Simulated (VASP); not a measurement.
BiSb, 2 atoms in the cell. The cell holds a slab with vacuum, 2 atoms: a = 3.867 Å, b = 3.867 Å, c = 28.000 Å, α = 90.00°, β = 90.00°, γ = 120.00°. 

```yaml
Program: VASP 6.6.1
Task: single point
Functional: PBE
Dispersion: D3(BJ)
Potentials_or_basis: VASP PAW PBE potentials, release 64 (Sb, Bi_d)
Cutoff: 400 eV
k_mesh: 9 × 9 × 1
Occupations: gaussian, width 0.02 eV
Spin: no spin polarisation
Dipole_correction: yes
Further_INCAR_settings: ALGO = Normal; EDIFF = 1e-06; NBANDS = 17; NELMDL = -8
```

Potentials or basis: VASP PAW PBE potentials, release 64 (Sb, Bi_d).

The run is started by

```bash
$ cat potpaw_PBE.64/Sb/POTCAR potpaw_PBE.64/Bi_d/POTCAR > POTCAR
$ mpirun -np 1 vasp_std > vasp.out
```

Hardware: 1 thread of Intel Xeon 8481C (shared host).

Question: How long does it take, and how much memory?

Answer: It took 3.3 min on 1 thread of Intel Xeon 8481C (shared host), peak memory 0.4 GiB. Counts: scf iterations 25, k points 12.
